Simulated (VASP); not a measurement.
Wanted: the native input for a VASP 6.6.1 run.

| Item | Value |
| --- | --- |
| Task | single point |
| Functional | PBE |
| Potentials or basis | VASP PAW PBE potentials, release 64 (Ti_sv, C_h) |
| Cutoff | 1300 eV |
| k mesh | 6 × 6 × 4 |
| Occupations | gaussian, width 0.1 eV |
| Spin | no spin polarisation |
| Dipole correction | no |
| Further INCAR settings | ALGO = Normal; EDIFF = 1e-06; NBANDS = 30 |

The structure of Ti3C2 lies in POSCAR:

```
Ti3C2
1.0
    4.6430365900      0.0000000000      0.0000000000
   -2.3215183000      4.0209876400      0.0000000000
    0.0000000000      0.0000000000      4.0841344800
Ti C
3 2
Direct
    0.8048949600      0.1951050400      0.5000000000
    0.8048949600      0.6097899200      0.5000000000
    0.3902100800      0.1951050400      0.5000000000
    0.3333333300      0.6666666700      0.0000000000
    0.3333333300      0.6666666700      0.5000000000
```

The cell was generated, and may not be a known phase.

These files were run (other wordings do the same):

INCAR

```
SYSTEM = Ti3C2
  ALGO = Normal
  EDIFF = 1E-6
  ENCUT = 1300
  GGA = PE
  GGA_COMPAT = .FALSE.
  ISIF = 2
  ISMEAR = 0
  LASPH = .TRUE.
  LCHARG = .TRUE.
  LELF = .TRUE.
  LREAL = .FALSE.
  LVHAR = .TRUE.
  LWAVE = .FALSE.
  NBANDS = 30
  NELM = 120
  PREC = Accurate
  SIGMA = 0.1
```

KPOINTS

```
k-points
0
G
  6 6 4
  0 0 0
```

Potentials or basis: VASP PAW PBE potentials, release 64 (Ti_sv, C_h).

Run with:

```sh
$ cat potpaw_PBE.64/Ti_sv/POTCAR potpaw_PBE.64/C_h/POTCAR > POTCAR
$ mpirun -np 1 vasp_std > vasp.out
```

Results of the run:

```
Pressure               : 14.4 GPa
Largest force          : 12.248 eV/Å
Band gap on the k mesh : zero (bands 22 and 23 overlap by 0.71 eV)
```

Caveat: the k points lie up to 0.38 Å⁻¹ apart, too coarse for converged energies and pressures of a metal; atoms lie so close that the PAW spheres overlap strongly, which falsifies energies and pressures; forces of over 1 eV/Å act on the atoms, so gaps and moduli don't describe the material at rest.

Run time: 110 s on 1 thread of Intel(R) Xeon(R) 6975P-C (Granite Rapids) (shared host), peak memory 0.46 GiB.
